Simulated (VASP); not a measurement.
A run of VASP 6.6.1:

Contents of INCAR:

```
SYSTEM = Cd3Te3H8
ALGO = Normal ; EDIFF = 1E-7
ENCUT = 520 ; GGA = PE
ISIF = 2 ; ISMEAR = 0
LASPH = .TRUE. ; LCHARG = .FALSE.
LREAL = .FALSE. ; LWAVE = .FALSE.
NBANDS = 44 ; NELM = 80
PREC = Accurate ; SIGMA = 0.05
```

File KPOINTS:

```
k-points
0
G
  1 1 7
  0 0 0
```

POSCAR

```
Cd3Te3H8
1.0
   16.5000000000      0.0000000000      0.0000000000
    0.0000000000     16.2000000000      0.0000000000
    0.0000000000      0.0000000000      4.6791895172
Cd Te H
3 3 8
Direct
    0.5000000000      0.5517727571      0.0000000000
    0.3582063783      0.3475328412      0.5000000000
    0.6417936217      0.3475328412      0.5000000000
    0.5000000000      0.6538927151      0.5000000000
    0.6417936217      0.4496527991      0.0000000000
    0.3582063783      0.4496527991      0.0000000000
    0.4178554955      0.7130532982      0.5000000000
    0.5821445045      0.7130532982      0.5000000000
    0.4423302684      0.2869467018      0.5000000000
    0.2740824881      0.2869467018      0.5000000000
    0.7239381262      0.5088133823      0.0000000000
    0.5576697316      0.2869467018      0.5000000000
    0.7259175119      0.2869467018      0.5000000000
    0.2760618738      0.5088133823      0.0000000000
```

Potentials or basis: VASP PAW PBE potentials, release 64 (Cd, Te, H).

Launch:

```console
$ cat potpaw_PBE.64/Cd/POTCAR potpaw_PBE.64/Te/POTCAR potpaw_PBE.64/H/POTCAR > POTCAR
$ mpirun -np 1 vasp_std > vasp.out
```

Hardware: 1 thread of AMD EPYC 9R45 96-Core Processor (Zen 5) (shared host).

Estimate the wall time of this run.

Run time: 7.9 min on 1 thread of AMD EPYC 9R45 96-Core Processor (Zen 5), on a shared host, peak memory 1.1 GiB. Counts: scf iterations 39, k points 4.
